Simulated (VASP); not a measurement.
The system is BeTe.

```
Be Te
1.0
     0.07868    2.82245    2.82245
     2.82245    0.07868    2.82245
     2.82245    2.82245    0.07868
Be Te
1 1
Direct
  0.00168 0.00168 0.00168
  0.24832 0.24832 0.24832
```

This cell differs from its parent crystal: epitaxial 111 strain -3.0%.

Base run:

- Program: VASP 6.6.1
- Functional: PBE
- Potentials or basis: VASP PAW PBE potentials, release 64 (Be, Te)
- Cutoff: 520 eV
- k mesh: 8 × 8 × 8
- Occupations: fermi-dirac, width 0.02 eV
- Spin: no spin polarisation

Its results: band gap on the k mesh 1.70 eV (least direct gap 3.02 eV); pressure 3.5 GPa.

Problem. The run is repeated on the same cell with these changes: k mesh from 8 × 8 × 8 to 4 × 4 × 4; occupations from fermi-dirac, width 0.02 eV to gaussian, width 0.01 eV. What comes out?

Solution. Band gap on the k mesh 1.69 eV (least direct gap 3.01 eV); pressure 4.0 GPa.

Caveats: some runs use coarse meshes; spin-orbit coupling is left out, which moves the levels of the heavy elements; the cell stands under pressure (at least some runs).

A k mesh can miss the band edges.

Timing: of two timed runs behind this (PBE single point; inputs of 2 atoms), the shorter took 7.8 s of wall time and the longer 17 s, on one MPI rank of Intel Xeon Platinum 8559C (Emerald Rapids). Launch command: `mpirun -np 1 vasp_std > vasp.out`. The hosts were shared, so the times are rough.
